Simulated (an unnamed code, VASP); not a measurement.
## Two plane-wave programs on Ge

```
Ge
1.0
     8.06015    0.00000    0.00000
    -4.03007    6.98029    0.00000
     0.00000    0.00000   23.81528
Ge
16
Direct
  0.66667 0.33333 0.33592
  0.66667 0.83333 0.33592
  0.16667 0.33333 0.33592
  0.16667 0.83333 0.33592
  0.50000 0.50000 0.37046
  0.50000 0.00000 0.37046
  0.00000 0.50000 0.37046
  0.00000 0.00000 0.37046
  0.00228 0.50125 0.47939
  0.00000 0.00000 0.47962
  0.49875 0.50103 0.47939
  0.49897 0.99772 0.47939
  0.83297 0.66620 0.51146
  0.83322 0.16703 0.51146
  0.33333 0.66667 0.51469
  0.33380 0.16678 0.51146
```

Alike in both runs: task single point; functional PBE; dispersion D3(BJ); k mesh 3 × 3 × 1; occupations gaussian, width 0.1 eV; no spin polarisation.

|  | VASP | unnamed code |
| --- | --- | --- |
| version | VASP 6.6.1 | unnamed code |
| potentials or method | VASP PAW PBE potentials, release 64 (Ge_d) | scalar-relativistic, plane waves, PAW |
| plane-wave cutoff (eV) | 410 | 420 |
| valence electrons in the cell | 224 | 224 |

```csv
,VASP,unnamed code,unnamed code less VASP
gap on the k mesh at the Fermi level (eV),none,none,-
rms of the force components (eV/Å),0.054,0.054,+0.0002
```

Atom by atom the forces differ by 0.002 eV/Å (rms over components). A gap of «none» marks a metal or a gap that the smearing closes.

Run times:

|  | VASP | unnamed code |
| --- | --- | --- |
| wall time | not given | 8.3 s |
| run on | 1 core | 4 threads |
| processor | virtual AMD Turin | Intel Xeon Platinum 8375C (Ice Lake) |
| launch command | `mpirun -np 1 vasp_std > vasp.out` | `dft run input.yaml --threads 4 --pin off --max-ram 12288MiB --backend cpu --events-out ev --progress --plain --runs-dir out` |

Each time is that of a single run on a host shared with other jobs, which can slow it. A run may also have computed things that aren't shown. The unnamed code was a development build. These times show the scale of the cost.
